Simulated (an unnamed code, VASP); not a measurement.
## Two plane-wave programs on TiO2

Contents of POSCAR:

```
TiO2
1.0
    4.5968460062      0.0000000000      0.0000000000
    0.0000000000      4.4708924256      0.0000000000
    0.0000000000      0.0000000000      2.9535015015
Ti O
2 4
Direct
    0.0000000000      0.0000000000      0.0000000000
    0.5000000000      0.5000000000      0.5000000000
    0.3116782419      0.2957659696      0.0000000000
    0.1883217581      0.7957659696      0.5000000000
    0.6883217581      0.7042340304      0.0000000000
    0.8116782419      0.2042340304      0.5000000000
```

Contents of INCAR.step1:

```
  ALGO = Normal
  EDIFF = 1E-4
  ENCUT = 520
  GGA = PE
  ISMEAR = 0
  LASPH = T
  LCHARG = F
  LREAL = F
  LWAVE = T
  NBANDS = 33
  NELM = 60
  PREC = Accurate
  SIGMA = 0.01
```

File INCAR.step2:

```
  ALGO = Normal
  EDIFF = 1E-6
  ENCUT = 520
  ISIF = 2
  ISMEAR = 0
  ISTART = 1
  LASPH = T
  LCHARG = T
  LELF = T
  LMIXTAU = T
  LREAL = F
  LVHAR = T
  LWAVE = F
  METAGGA = R2SCAN
  NBANDS = 33
  NELM = 60
  PREC = Accurate
  SIGMA = 0.01
```

File KPOINTS:

```
k-points
0
Gamma
  6 6 8
```

Input for the unnamed code:

```yaml
crystal:
  lattice:
    - [4.5968460062, 0.0, 0.0]
    - [0.0, 4.4708924256, 0.0]
    - [0.0, 0.0, 2.9535015015]
  atoms:
    - { symbol: Ti, position: [0.0, 0.0, 0.0] }
    - { symbol: Ti, position: [0.5, 0.5, 0.5] }
    - { symbol: O, position: [0.3116782419, 0.2957659696, 0.0] }
    - { symbol: O, position: [0.1883217581, 0.7957659696, 0.5] }
    - { symbol: O, position: [0.6883217581, 0.7042340304, 0.0] }
    - { symbol: O, position: [0.8116782419, 0.2042340304, 0.5] }
kpoints:
  mp_grid: { grid: [6, 6, 8] }
  band_path:
    path:
      - [0.0, 0.0, 0.0]
      - [0.0, 0.5, 0.0]
      - [0.5, 0.5, 0.0]
      - [0.0, 0.0, 0.5]
      - [0.0, 0.5, 0.5]
      - [0.5, 0.5, 0.5]
      - [0.0, -0.005208, 0.0]
      - [0.5, 0.0, 0.5]
    npoints: 1
hamiltonian:
  xc: r2scan
scf:
  occupations: { method: fixed }
  n_extra_bands: 5
output:
  forces: true
  stress: true
  eigenvalues: true
  write_density: true
  write_potential: true
  elf: true
  volumetric_format: npy
```

Change from the starting cell: uniaxial_y strain -2.7%.

Alike in both runs: task single point; functional r2SCAN; k mesh 6 × 6 × 8; no spin polarisation.

```csv
,VASP,unnamed code
version,VASP 6.6.1,unnamed code
potentials or method,"VASP PAW PBE potentials, release 64 (Ti_sv, O)","plane waves, PAW"
plane-wave cutoff (eV),520,500
occupations,"gaussian, width 0.01 eV",fixed
valence electrons in the cell,48,48
```

The unnamed code gave:

- gap on the k mesh at the Fermi level (eV): 2.30
- pressure (GPa): 6.3
- traceless stress, the component that is largest in VASP (GPa): 1.83
- rms of the force components (eV/Å): 0.002

Q: What did VASP give for the same quantities?

A: gap on the k mesh at the Fermi level (eV): 2.31; pressure (GPa): 7.7; traceless stress, the component that is largest in VASP (GPa): 1.59; rms of the force components (eV/Å): 0.014.

VASP's potentials were made for PBE, not for r2SCAN. Atom by atom the forces differ by 0.012 eV/Å (rms over components).

Cost of the runs:

|  | unnamed code | VASP |
| --- | --- | --- |
| wall time | 7.4 s | not given |
| run on | 4 threads | 1 core |
| processor | Arm Neoverse V1 | Intel Xeon Platinum 8488C (Sapphire Rapids) |
| launch command | `dft run input.yaml --threads 4 --pin off --max-ram 5529MiB --backend cpu --events-out ev --progress --plain --runs-dir out` | `mpirun -np 1 vasp_std > vasp.out` |

Each time is that of a single run on a shared host, so it is rough. A run may also have computed things that aren't shown. The unnamed code was a development build.
